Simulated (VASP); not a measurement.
# Al2O3 (R-3c) in VASP: single point with PBE

Aim: the single point of Al2O3 with PBE.

All numbers are computed with VASP 6.6.1; they aren't measurements. Logs are shortened: lines on timing, memory, paths and dates and some standing lists are left out, and cuts for length are marked.

## (1) The cell of the first run

The structure is trigonal, space group R-3c (No. 167). The conventional cell has a = 4.808 Å, b = 4.808 Å, c = 13.123 Å, α = 90.00°, β = 90.00°, γ = 120.00°. Al (site symmetry 3) has 6 O at 1.87 to 1.99 Å within 2.5 Å. O (site symmetry 2) has 4 Al at 1.87 to 1.99 Å and 12 O at 2.55 to 2.90 Å within 2.9 Å.

## (2) Single point, PBE

The input, INCAR:

```
PREC = Accurate
ENCUT = 600
EDIFF = 1E-6
ISMEAR = -1
SIGMA = 0.01
LREAL = False
LASPH = True
NELM = 120
ALGO = Normal
ISIF = 2
LWAVE = False
LCHARG = False
GGA = PE
NBANDS = 35
ISYM = 0
GGA_COMPAT = False
```

The input, KPOINTS:

```
Automatic mesh
0
Gamma
  1 2 2
  0.25 0.25 0.25
```

The input, POSCAR:

```
Al2O3
1.0
    2.4039417632      1.3879164224      4.3742070917
   -2.4039417572      1.3879164249      4.3742070942
    0.0000000008     -2.7758328434      4.3742070942
Al O
4 6
Direct
    0.6478877100      0.6478877100      0.6478877100
    0.8521122900      0.8521122900      0.8521122900
    0.1478877100      0.1478877100      0.1478877100
    0.3521122900      0.3521122900      0.3521122900
    0.4438508600      0.0561491400      0.7500000000
    0.9438508600      0.2500000000      0.5561491400
    0.0561491400      0.7500000000      0.4438508600
    0.7500000000      0.4438508600      0.0561491400
    0.2500000000      0.5561491400      0.9438508600
    0.5561491400      0.9438508600      0.2500000000
```

Potentials or basis: VASP PAW PBE potentials, release 64 (Al, O).

Started as:

```console
> cat potpaw_PBE.64/Al/POTCAR potpaw_PBE.64/O/POTCAR > POTCAR
> mpirun -np 1 vasp_std > vasp.out
```

OUTCAR:

```text
PREC = Accurate
   ENCUT = 600
   EDIFF = 1E-6
   ISMEAR = -1
   LREAL = False
   LASPH = True
   NELM = 120
   ISIF = 2
   GGA = PE
   ISYM = 0

 ion  position               nearest neighbor table
   1  0.648  0.648  0.648-  10 1.87   9 1.87   6 1.87   8 1.99   7 1.99   5 1.99   2 2.68   4 2.82
                             4 2.82   4 2.82   2 3.25   2 3.25   2 3.25
   2  0.852  0.852  0.852-   6 1.87  10 1.87   9 1.87   8 1.99   7 1.99   5 1.99   1 2.68   3 2.82
                             3 2.82   3 2.82   1 3.25   1 3.25   1 3.25
   3  0.148  0.148  0.148-   7 1.87   5 1.87   8 1.87   9 1.99   6 1.99  10 1.99   4 2.68   2 2.82
                             2 2.82   2 2.82   4 3.25   4 3.25   4 3.25
   4  0.352  0.352  0.352-   5 1.87   8 1.87   7 1.87   9 1.99   6 1.99  10 1.99   3 2.68   1 2.82
                             1 2.82   1 2.82   3 3.25   3 3.25   3 3.25
   5  0.444  0.056  0.750-   4 1.87   3 1.87   2 1.99   1 1.99
   6  0.944  0.250  0.556-   2 1.87   1 1.87   4 1.99   3 1.99
   7  0.056  0.750  0.444-   3 1.87   4 1.87   1 1.99   2 1.99
   8  0.750  0.444  0.056-   4 1.87   3 1.87   2 1.99   1 1.99
   9  0.250  0.556  0.944-   1 1.87   2 1.87   3 1.99   4 1.99
  10  0.556  0.944  0.250-   1 1.87   2 1.87   3 1.99   4 1.99

IMPORTANT INFORMATION: All symmetrisations will be switched off!
NOSYMM: (Re-)initialisation of all symmetry stuff for point group C_1.

----------------------------------------------------------------------------------------

                                     Primitive cell

  volume of cell :      87.5665

  direct lattice vectors                    reciprocal lattice vectors
     2.403941763  1.387916422  4.374207092     0.207991728  0.120084080  0.076204287
    -2.403941757  1.387916425  4.374207094    -0.207991728  0.120084080  0.076204287
     0.000000001 -2.775832843  4.374207094    -0.000000000 -0.240168160  0.076204287

  length of vectors
     5.180630818  5.180630818  5.180630818     0.251967931  0.251967931  0.251967931

  position of ions in fractional coordinates (direct lattice)
     0.647887710  0.647887710  0.647887710
     0.852112290  0.852112290  0.852112290
     0.147887710  0.147887710  0.147887710
     0.352112290  0.352112290  0.352112290
     0.443850860  0.056149140  0.750000000
     0.943850860  0.250000000  0.556149140
     0.056149140  0.750000000  0.443850860
     0.750000000  0.443850860  0.056149140
     0.250000000  0.556149140  0.943850860
     0.556149140  0.943850860  0.250000000

  ion indices of the primitive-cell ions
   primitive index   ion index
                 1           1
                 2           2
                 3           3
                 4           4
                 5           5
                 6           6
                 7           7
                 8           8
                 9           9
                10          10

----------------------------------------------------------------------------------------

 KPOINTS: Automatic mesh

Automatic generation of k-mesh.
 Grid dimensions read from file:
 generate k-points for:    1    2    2

 Generating k-lattice:

  Cartesian coordinates                     Fractional coordinates (reciprocal lattice)
     0.207991728  0.120084080  0.076204287     1.000000000  0.000000000 -0.000000000
    -0.103995864  0.060042040  0.038102144    -0.000000000  0.500000000  0.000000000
    -0.000000000 -0.120084080  0.038102144    -0.000000000 -0.000000000  0.500000000

  Length of vectors
     0.251967931  0.125983966  0.125983966

  Shift w.r.t. Gamma in fractional coordinates (k-lattice)
     0.250000000  0.250000000  0.250000000

 -----------------------------------------------------------------------------
|                                                                             |
|           W    W    AA    RRRRR   N    N  II  N    N   GGGG   !!!           |
|           W    W   A  A   R    R  NN   N  II  NN   N  G    G  !!!           |
|           W    W  A    A  R    R  N N  N  II  N N  N  G       !!!           |
|           W WW W  AAAAAA  RRRRR   N  N N  II  N  N N  G  GGG   !            |
|           WW  WW  A    A  R   R   N   NN  II  N   NN  G    G                |
|           W    W  A    A  R    R  N    N  II  N    N   GGGG   !!!           |
|                                                                             |
|     Your reciprocal lattice and k-lattice belong to different lattice       |
|     classes:                                                                |
|                                                                             |
|        The reciprocal lattice is rhombohedral (trigonal),                   |
|        whereas your k-lattice is base-centered monoclinic.                  |
|                                                                             |
|     Results are often still useful ...                                      |
|                                                                             |
 -----------------------------------------------------------------------------

 WARNING: IBZKPT: internal override: KBLOWUP is changed to .FALSE.
      ... skipping the blow-up phase ...

 Subroutine IBZKPT returns following result:
 ===========================================

 Found      4 irreducible k-points:

 Following reciprocal coordinates:
            Coordinates               Weight
  0.250000  0.125000  0.125000      1.000000
  0.250000 -0.375000  0.125000      1.000000
  0.250000  0.125000 -0.375000      1.000000
  0.250000 -0.375000 -0.375000      1.000000
   k-points           NKPTS =      4   k-points in BZ     NKDIM =      4   number of bands    NBANDS=     35
   number of dos      NEDOS =    301   number of ions     NIONS =     10
   total plane-waves  NPLWV =  74088
   dimension x,y,z NGX =    42 NGY =   42 NGZ =   42
   dimension x,y,z NGXF=    84 NGYF=   84 NGZF=   84
   ions per type =               4   6
   NGX,Y,Z   is equivalent  to a cutoff of  13.48, 13.48, 13.48 a.u.
   NGXF,Y,Z  is equivalent  to a cutoff of  26.96, 26.96, 26.96 a.u.
 SYSTEM =  unknown system
   PREC   = accura    normal or accurate (medium, high low for compatibility)
   ISTART =      0    job   : 0-new  1-cont  2-samecut
   ICHARG =      2    charge: 1-file 2-atom 10-const
   ISPIN  =      1    spin polarized calculation?
   LNONCOLLINEAR =      F non collinear calculations
   LSORBIT =      F    spin-orbit coupling
   LASPH  =      T    aspherical Exc in radial PAW
   ENCUT  =  600.0 eV  44.10 Ry    6.64 a.u.  10.35 10.35 10.35*2*pi/ulx,y,z
   NELM   =    120;   NELMIN=  2; NELMDL= -5     # of ELM steps
   EDIFF  = 0.1E-05   stopping-criterion for ELM
   LREAL  =      F    real-space projection
   EDIFFG = 0.1E-04   stopping-criterion for IOM
   NSW    =      0    number of steps for IOM
   IBRION =     -1    ionic relax: 0-MD 1-quasi-New 2-CG
   NFREE  =      0    steps in history (QN), initial steepest desc. (CG)
   ISIF   =      2    stress and relaxation
   ISYM   =      0    0-nonsym 1-usesym 2-fastsym
   POTIM  = 0.5000    time-step for ionic-motion
   TEBEG  =    0.0;   TEEND  =   0.0 temperature during run
   PSTRESS=    0.0 pullay stress
   NELECT =      48.0000    total number of electrons
   NUPDOWN=      -1.0000    fix difference up-down
   EMIN   =  10.00;   EMAX   =-10.00  energy-range for DOS
   EFERMI =   0.00;   METHOD = LEGACY
   ISMEAR =    -1;   SIGMA  =   0.01  broadening in eV -4-tet -1-fermi 0-gaus
   EFERMI_NEDOS =   21; number of points for ismear=-14 and -15
   IALGO  =     38    algorithm
   IMIX   =      4    mixing-type and parameters
     AMIX     =   0.40;   BMIX     =  1.00
     AMIX_MAG =   1.60;   BMIX_MAG =  1.00
  volume/ion in A,a.u.               =       8.76        59.09
  Fermi-wavevector in a.u.,A,eV,Ry     =   1.339808  2.531870 24.423628  1.795086
  Thomas-Fermi vector in A             =   2.468171
   LORBIT       =      0    0 simple, 1 ext, 2 COOP (PROOUT), +10 PAW based schemes
   GGA     = PE    functional components
   LHFCALC =     F    Hartree Fock is set to
   AEXX    =    0.0000 exact exchange contribution
   IVDW    =     0    specifies the selected vdW correction
   LEPSILON=     F    determine dielectric tensor
   LRPA    =     F    only Hartree local field effects (RPA)
 non-spin polarized calculation
  energy-cutoff  :      600.00
  volume of cell :       87.57
 maximum number of plane-waves:      2944
 NGX is ok and might be reduce to    42
   NGX = 21   NGY = 21   NGZ = 21

 number of electron      47.9999999 magnetization

 Free energy of the ion-electron system (eV)
  ---------------------------------------------------
  ext. energy  EPLUGINS =         0.00000000
  ---------------------------------------------------
  free energy    TOTEN  =       -74.81370662 eV

  energy without entropy =      -74.81370662  energy(sigma->0) =      -74.81370662

 E-fermi :   5.9599     XC(G=0): -11.5388

 val. band max:        5.7102459093   @ k =   0.2500   0.1250   0.1250
 cond. band min:      12.4571879223   @ k =   0.2500   0.1250   0.1250
 fundamental gap:      6.7469420131
 Fermi energy:         5.9598984656

 k-point     1 :       0.2500    0.1250    0.1250
  band No.  band energies     occupation
      1     -13.0268      2.00000
      2     -11.1813      2.00000
      3     -10.8366      2.00000
      4     -10.6756      2.00000
      5     -10.5293      2.00000
      6     -10.3974      2.00000
[... 27 lines left out ...]
     34      18.7657      0.00000
     35      19.8530      0.00000

 k-point     2 :       0.2500   -0.3750    0.1250
  band No.  band energies     occupation
      1     -12.0173      2.00000
      2     -11.9661      2.00000
      3     -11.0279      2.00000
      4     -10.9644      2.00000
      5     -10.5975      2.00000
      6     -10.4382      2.00000
[... 27 lines left out ...]
     34      18.8752      0.00000
     35      19.0397      0.00000

 k-point     3 :       0.2500    0.1250   -0.3750
  band No.  band energies     occupation
      1     -12.0174      2.00000
      2     -11.9660      2.00000
      3     -11.0278      2.00000
      4     -10.9645      2.00000
      5     -10.5973      2.00000
      6     -10.4383      2.00000
[... 27 lines left out ...]
     34      18.8751      0.00000
     35      19.0379      0.00000

 k-point     4 :       0.2500   -0.3750   -0.3750
  band No.  band energies     occupation
      1     -11.9580      2.00000
      2     -11.7972      2.00000
      3     -11.3549      2.00000
      4     -10.9894      2.00000
      5     -10.5611      2.00000
      6     -10.4074      2.00000
[... 27 lines left out ...]
     34      18.6963      0.00000
     35      19.3306      0.00000

------------------------ aborting loop because EDIFF is reached ----------------------------------------

  FORCE on cell =-STRESS in cart. coord.  units (eV):
  Direction    XX          YY          ZZ          XY          YZ          ZX
  --------------------------------------------------------------------------------------
  -------------------------------------------------------------------------------------
  Total       -0.2337735     -0.1917962     -0.2426644     -0.0366418      0.0082700      0.0161648
  in kB       -4.2772840     -3.5092370     -4.4399571     -0.6704244      0.1513138      0.2957617
  external PRESSURE =      -4.0754927 kB  Pullay stress =       0.0000000 kB

 VOLUME and BASIS-vectors are now :
 -----------------------------------------------------------------------------
  energy-cutoff  :      600.00
  volume of cell :       87.57
      direct lattice vectors                 reciprocal lattice vectors
     2.403941763  1.387916422  4.374207092     0.207991728  0.120084080  0.076204287
    -2.403941757  1.387916425  4.374207094    -0.207991728  0.120084080  0.076204287
     0.000000001 -2.775832843  4.374207094    -0.000000000 -0.240168160  0.076204287

 POSITION                                       TOTAL-FORCE (eV/Angst)
 -----------------------------------------------------------------------------------
      0.00000      0.00000      8.50199        -0.000199      0.000503     -0.004512
      0.00000      0.00000     11.18195        -0.000147      0.000665      0.004495
      0.00000      0.00000      1.94067         0.000160     -0.000870     -0.004396
      0.00000      0.00000      4.62064         0.000225     -0.000336      0.004386
      0.93201     -1.38792      5.46776        -0.003005      0.004048     -0.008594
      1.66798      0.11319      7.65486         0.002095     -0.004524     -0.008681
     -1.66798     -0.11319      5.46776        -0.001961      0.004595      0.008680
      0.73596      1.50110      5.46776        -0.006904      0.012111     -0.000024
     -0.73596     -1.50110      7.65486         0.007002     -0.012124     -0.000037
     -0.93201      1.38792      7.65486         0.002735     -0.004068      0.008682
 -----------------------------------------------------------------------------------
    total drift:                               -0.000297      0.000113      0.000068

  FREE ENERGIE OF THE ION-ELECTRON SYSTEM (eV)
  ---------------------------------------------------
  free  energy   TOTEN  =       -74.8137066168 eV

  energy  without entropy=      -74.8137066168  energy(sigma->0) =      -74.81370662
```

Run time: 25 s. Hardware: 1 thread of Intel Xeon 8481C, shared host; peak memory 0.24 GiB.

What came out:

* Free energy: -74.8137 eV
* Pressure: -0.4 GPa
* Largest force: 0.014 eV/Å
* Band gap on the k mesh: 6.75 eV

Forces in eV/Å, atoms in the order of the input:
```
Al   0.000  0.001 -0.005
Al   0.000  0.001  0.004
Al   0.000 -0.001 -0.004
Al   0.000  0.000  0.004
O   -0.003  0.004 -0.009
O    0.002 -0.005 -0.009
O   -0.002  0.005  0.009
O   -0.007  0.012  0.000
O    0.007 -0.012  0.000
O    0.003 -0.004  0.009
```

Stress tensor (GPa, compression positive):
```
-0.43 -0.07  0.03
-0.07 -0.35  0.02
 0.03  0.02 -0.44
```

Levels at points of the mesh, in eV from the valence-band top:
```tsv
k point	band 22	band 23	band 24	band 25	band 26	band 27
(0.25, 0.12, 0.12)	-0.42	-0.01	0.00	6.75	9.31	10.33
```

Caveat: the k points lie up to 0.61 Å⁻¹ apart; a shifted mesh leaves out Γ, where band edges can lie. A k mesh can miss the band edges.
